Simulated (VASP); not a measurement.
# NbP in VASP: further runs, part 3 of 3

VASP 6.6.1. Earlier steps stand in the parts before.

### 4 Single point, PBE

INCAR reads:

```
SYSTEM = NbP
  PREC = Accurate
  ENCUT = 400
  EDIFF = 1E-6
  ISMEAR = -1
  SIGMA = 0.1491
  LREAL = .FALSE.
  LASPH = .TRUE.
  NELM = 120
  ALGO = Normal
  ISIF = 2
  LWAVE = .FALSE.
  LCHARG = .FALSE.
  GGA = PE
  ISYM = 0
  NBANDS = 116
  GGA_COMPAT = .FALSE.
```

KPOINTS reads:

```
Automatic mesh
0
Gamma
  1 1 1
  0.25 0.25 0.25
```

POSCAR reads:

```
NbP
1.0
    7.0993410000      0.0072470000      0.0970110000
    0.0072470000      7.2553080000      0.1316980000
    0.0970110000      0.1316980000      7.1123290000
Nb P
11 11
Direct
    0.1109061646      0.6521047301      0.3260611247
    0.4750904199      0.1276688152      0.6347206767
    0.0135955667      0.8095213888      0.8644054195
    0.5028604487      0.6850807130      0.1504821058
    0.4793911019      0.5316652197      0.5875634470
    0.8648545156      0.2542028161      0.4932396401
    0.7304124227      0.8413815671      0.5749311781
    0.6234763691      0.0755532170      0.1902064326
    0.8676992567      0.4858663382      0.0454589492
    0.0668102835      0.1652344343      0.1703679095
    0.0909560066      0.2681779218      0.7771676157
    0.6024978432      0.3853206649      0.2903582105
    0.3099032782      0.1141581586      0.9575887971
    0.8450481993      0.5087150870      0.7084868079
    0.1042601997      0.9500780601      0.5439906159
    0.4195642686      0.8627553407      0.4130335503
    0.8160305145      0.7911748806      0.2204952716
    0.2235782576      0.3017220767      0.4429614063
    0.3749779884      0.8557837752      0.8903374687
    0.5761026387      0.4281956287      0.8747954712
    0.7853604899      0.0846822371      0.7986968702
    0.2186157078      0.4959957880      0.0881143460
```

Potentials or basis: VASP PAW PBE potentials, release 64 (Nb_sv, P).

Run with:

```
$ cat potpaw_PBE.64/Nb_sv/POTCAR potpaw_PBE.64/P/POTCAR > POTCAR
$ mpirun -np 1 vasp_std > vasp.out
```

OUTCAR:

```text
SYSTEM = NbP
   PREC = Accurate
   ENCUT = 400
   EDIFF = 1E-6
   ISMEAR = -1
   LREAL = .FALSE.
   LASPH = .TRUE.
   NELM = 120
   ISIF = 2
   GGA = PE
   ISYM = 0

 ion  position               nearest neighbor table
   1  0.111  0.652  0.326-  22 2.19  17 2.45  15 2.71  18 2.77  16 2.77   9 2.97   4 3.03
   2  0.475  0.128  0.635-  21 2.53  13 2.55  16 2.57  18 2.58  19 2.72   7 2.79  20 2.92   5 2.94

   3  0.014  0.810  0.864-  15 2.53  19 2.60  21 2.61  14 2.77   9 2.82  17 2.86   7 2.92
   4  0.503  0.685  0.150-  16 2.37  19 2.39  17 2.43  12 2.47  22 2.50  20 2.79   8 2.99   1 3.03
[... 5 lines left out ...]
   8  0.623  0.076  0.190-  12 2.39  17 2.48  16 2.59  13 2.82  21 2.98   4 2.99
   9  0.868  0.486  0.045-  14 2.41  20 2.47  22 2.52  17 2.60  12 2.62   3 2.82  10 2.85  11 2.95
                             1 2.97
  10  0.067  0.165  0.170-  13 2.30  18 2.50  22 2.67   6 2.77   9 2.85  11 2.87
  11  0.091  0.268  0.777-  13 2.30  14 2.51  18 2.54  21 2.55   6 2.62  10 2.87  15 2.89   9 2.95
                            22 2.97
  12  0.602  0.385  0.290-   8 2.39   4 2.47   5 2.53   6 2.55   9 2.62  18 2.93
  13  0.310  0.114  0.958-  19 2.00  10 2.30  11 2.30   2 2.55   8 2.82
  14  0.845  0.509  0.708-  20 2.28   9 2.41   6 2.44  11 2.51   7 2.69   5 2.76   3 2.77
[... 184 lines left out ...]
      5     -44.5587      2.00000
      6     -44.4847      2.00000
[... 103 lines left out ...]
    110      11.7034      0.00043
    111      11.9275      0.00010
 [bands above 111 left out]

------------------------ aborting loop because EDIFF is reached ----------------------------------------

  FORCE on cell =-STRESS in cart. coord.  units (eV):
  Direction    XX          YY          ZZ          XY          YZ          ZX
  --------------------------------------------------------------------------------------
  -------------------------------------------------------------------------------------
  Total       16.5336695      7.1857315     22.6246093    -10.9907390      2.7629953     -1.8242344
  in kB       72.3471303     31.4429325     98.9995328    -48.0926768     12.0901642     -7.9823855
  external PRESSURE =      67.5965319 kB  Pullay stress =       0.0000000 kB

 VOLUME and BASIS-vectors are now :
 -----------------------------------------------------------------------------
  energy-cutoff  :      400.00
  volume of cell :      366.15
      direct lattice vectors                 reciprocal lattice vectors
     7.099341000  0.007247000  0.097011000     0.140884485 -0.000105877 -0.001919681
     0.007247000  7.255308000  0.131698000    -0.000105877  0.137876546 -0.002551597
     0.097011000  0.131698000  7.112329000    -0.001919681 -0.002551597  0.140674352

 POSITION                                       TOTAL-FORCE (eV/Angst)
 -----------------------------------------------------------------------------------
      0.82372      4.77497      2.41569        -0.021878      1.860004      4.405955
      3.43533      1.01331      4.57725        -0.734163      0.310484      0.427337
      0.18624      5.98727      6.25587         0.549415      0.021121      0.512938
      3.58954      4.99393      1.20928        -0.315338     -2.036305     -0.014600
      3.46421      3.93825      4.29547        -1.082377      0.958940     -2.009484
      6.18959      1.91555      3.62546        -1.806533     -0.012513     -2.210968
[... 14 lines left out ...]
      5.65364      0.72527      5.76794         0.300486     -0.513123      1.542258
      1.56417      3.61179      0.71323         0.610489     -2.462880     -3.453218
 -----------------------------------------------------------------------------------
    total drift:                               -0.000449     -0.000058     -0.001146

  FREE ENERGIE OF THE ION-ELECTRON SYSTEM (eV)
  ---------------------------------------------------
  free  energy   TOTEN  =      -177.4664803816 eV

  energy  without entropy=     -176.4334465731  energy(sigma->0) =     -176.94996348
```

OSZICAR:

```text
N       E                     dE             d eps       ncg     rms          rms(c)
DAV:   1     0.190764436678E+04    0.19076E+04   -0.91125E+04   232   0.140E+03
DAV:   2     0.427466316560E+01   -0.19034E+04   -0.18614E+04   284   0.552E+02
DAV:   3    -0.169952664692E+03   -0.17423E+03   -0.16971E+03   360   0.123E+02
[... 11 lines left out ...]
DAV:  15    -0.177466465878E+03    0.55916E-04   -0.70715E-04   360   0.129E-01    0.440E-02
DAV:  16    -0.177466475171E+03   -0.92932E-05   -0.20485E-04   384   0.625E-02    0.263E-02
DAV:  17    -0.177466476311E+03   -0.11398E-05   -0.51734E-05   320   0.337E-02    0.121E-02
DAV:  18    -0.177466479816E+03   -0.35050E-05   -0.12480E-05   312   0.135E-02    0.634E-03
DAV:  19    -0.177466480382E+03   -0.56543E-06   -0.32676E-06   184   0.829E-03
   1 F= -.17746648E+03 E0= -.17694996E+03  d E =-.103303E+01
```

stdout:

```text
POSCAR found type information on POSCAR NbP
 POSCAR found :  2 types and      22 ions
 scaLAPACK will be used
 -----------------------------------------------------------------------------
|                                                                             |
|                                                                             |
|     You have a (more or less) 'large supercell' and for larger cells it     |
|     might be more efficient to use real-space projection operators.         |
|     Therefore, try LREAL= Auto in the INCAR file.                           |
|     Mind: For very accurate calculation, you might also keep the            |
|     reciprocal projection scheme (i.e. LREAL=.FALSE.).                      |
|                                                                             |
 -----------------------------------------------------------------------------

 LDA part: xc-table for (Slater+PW92), standard interpolation
 POSCAR, INCAR and KPOINTS ok, starting setup
 FFT: planning ... GRIDC
 FFT: planning ... GRID_SOFT
 FFT: planning ... GRID
 WAVECAR not read
 entering main loop
```

Wall time 84 s (1 thread of Intel Xeon 8481C, shared host); peak memory 0.32 GiB.

What came out:

| Item | Value |
| --- | --- |
| Free energy | -177.4665 eV |
| Pressure | 6.8 GPa |
| Largest force | 4.783 eV/Å |

Forces on the atoms (eV/Å):
```
Nb  -0.022  1.860  4.406
Nb  -0.734  0.310  0.427
Nb   0.549  0.021  0.513
Nb  -0.315 -2.036 -0.015
Nb  -1.082  0.959 -2.009
Nb  -1.807 -0.013 -2.211
Nb   1.266 -1.503 -1.232
Nb  -0.309 -0.096 -1.737
Nb  -0.908 -0.750  2.381
Nb  -1.071 -0.461  1.488
Nb   0.724  0.915 -0.456
P    0.255  0.119  1.168
P    1.954  0.994  1.105
P   -0.433  2.706 -1.324
P   -0.832  0.643 -0.348
P   -0.706  0.027  0.852
P    1.914  0.796 -0.606
P    0.216  1.164  0.462
P    0.625 -2.199 -2.598
P   -0.195 -0.480  1.645
P    0.300 -0.513  1.542
P    0.610 -2.463 -3.453
```

Stress tensor (GPa, compression positive):
```
 7.23 -4.81 -0.80
-4.81  3.14  1.21
-0.80  1.21  9.90
```

Caveat: the k points lie up to 0.89 Å⁻¹ apart, too coarse for converged energies, forces and pressures; the atoms stand as in a frame of molecular dynamics.

### 5 The runs side by side

| cell | smearing | pressure (GPa) | largest force (eV/Å) |
| --- | --- | --- | --- |
| as given, atomic positions A | fermi-dirac 0.05 eV | -2.5 | 2.16 |
| as given, atomic positions B | fermi-dirac 0.0827 eV | -0.9 | 2.42 |
| as given, atomic positions C | fermi-dirac 0.1491 eV | 6.8 | 4.78 |

Alike in all rows: task single point; level PBE; potentials or basis VASP PAW PBE potentials, release 64 (Nb_sv, P); no spin polarisation; k mesh 1 × 1 × 1, shifted; cutoff (eV) 400.

Caveats: all runs use coarse meshes; the atoms stand as in a frame of molecular dynamics.

Absolute energies hang on the potentials; compare differences alone.
